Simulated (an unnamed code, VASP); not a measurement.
## Two plane-wave programs on Te2Mo

INCAR

```
SYSTEM = Te2Mo
ALGO     = Normal         ! electronic algorithm
DIPOL    = 0.5 0.5 0.500
EDIFF    = 1E-7           ! SCF threshold, eV
EDIFFG   = -0.04          ! ionic threshold
ENCUT    = 450            ! plane-wave cutoff, eV
GGA      = PE             ! functional
GGA_COMPAT= .FALSE.      
IBRION   = 2              ! ionic algorithm
IDIPOL   = 3            
ISIF     = 2              ! what is computed and relaxed
ISMEAR   = 0              ! smearing method
IVDW     = 12             ! dispersion correction
LASPH    = .TRUE.         ! aspherical terms in the spheres
LCHARG   = .FALSE.        ! write CHGCAR
LDIPOL   = .TRUE.       
LREAL    = .FALSE.        ! projectors in reciprocal space
LWAVE    = .FALSE.        ! write WAVECAR
NELM     = 120            ! most SCF steps
NELMDL   = -8           
NELMIN   = 4            
NSW      = 60             ! ionic steps
PREC     = Accurate       ! precision mode
SIGMA    = 0.05           ! smearing width, eV
```

KPOINTS

```
k-points
0
G
  9 9 1
  0 0 0
```

File POSCAR:

```
Te2Mo
1.0
    3.5030121927      0.0000000000      0.0000000000
   -1.7515060963      3.0336975486      0.0000000000
    0.0000000000      0.0000000000     21.6342122283
Te Mo
2 1
Direct
    0.6666666667      0.3333333333      0.4160077522
    0.6666666667      0.3333333333      0.5839922478
    0.3333333333      0.6666666667      0.5000033462
```

Input for the unnamed code:

```yaml
crystal:
  lattice:
    - [3.5030121927, 0.0, 0.0]
    - [-1.7515060963, 3.0336975486, 0.0]
    - [0.0, 0.0, 21.6342122283]
  atoms:
    - { symbol: Te, position: [0.6666666667, 0.3333333333, 0.4160077522] }
    - { symbol: Mo, position: [0.3333333333, 0.6666666667, 0.5000033462] }
    - { symbol: Te, position: [0.6666666667, 0.3333333333, 0.5839922478] }
basis:
  ecutwfc: 420.0
  fft_grid_basis: typed
kpoints:
  mp_grid: { grid: [9, 9, 1] }
hamiltonian:
  xc: pbe
  dispersion: d3bj
scf:
  occupations: { method: gaussian, width: 0.05 }
output:
  forces: true
  eigenvalues: true
efield:
  axis: 3
  dipole_correction: true
  ramp_width: 0.04
relax:
  adjacent_minimum: "off"
  f_tol: 0.04
  max_steps: 40
```

Alike in both runs: task relaxation of the atoms; functional PBE; dispersion D3(BJ); k mesh 9 × 9 × 1; occupations gaussian, width 0.05 eV; no spin polarisation.

|  | VASP | unnamed code |
| --- | --- | --- |
| version | VASP 6.6.1 | unnamed code |
| potentials or method | VASP PAW PBE potentials, release 64 (Te, Mo_sv) | scalar-relativistic, plane waves, PAW |
| plane-wave cutoff (eV) | 450 | 420 |
| valence electrons in the cell | 26 | 46 |

```tsv
	VASP	unnamed code	unnamed code less VASP
gap on the k mesh at the Fermi level, each at its own relaxed structure (eV)	1.19	1.19	+0.001
```

VASP's potentials hold 26 valence electrons a cell and the unnamed code's 46, so a difference there can come from the potentials and not from the codes.

Spin-orbit coupling is off throughout. Noted on VASP's run: the relaxation stopped at its first step, so nothing moved.

Time and hardware:

|  | unnamed code | VASP |
| --- | --- | --- |
| wall time | 6.2 s | not given |
| run on | 1 thread | 1 core |
| processor | Intel Xeon 6975P-C (Granite Rapids) | Intel Xeon 8259CL |
| launch command | `dft run input.yaml --threads 1 --pin off --max-ram 2211MiB --backend cpu --events-out ev --progress --plain --runs-dir out` | `mpirun -np 1 vasp_std > vasp.out` |

Each run was timed once on a host shared with other jobs, which can slow it. The unnamed code's time covers its whole relaxation, of 2 steps. The unnamed code was a development build. These times show the scale of the cost.
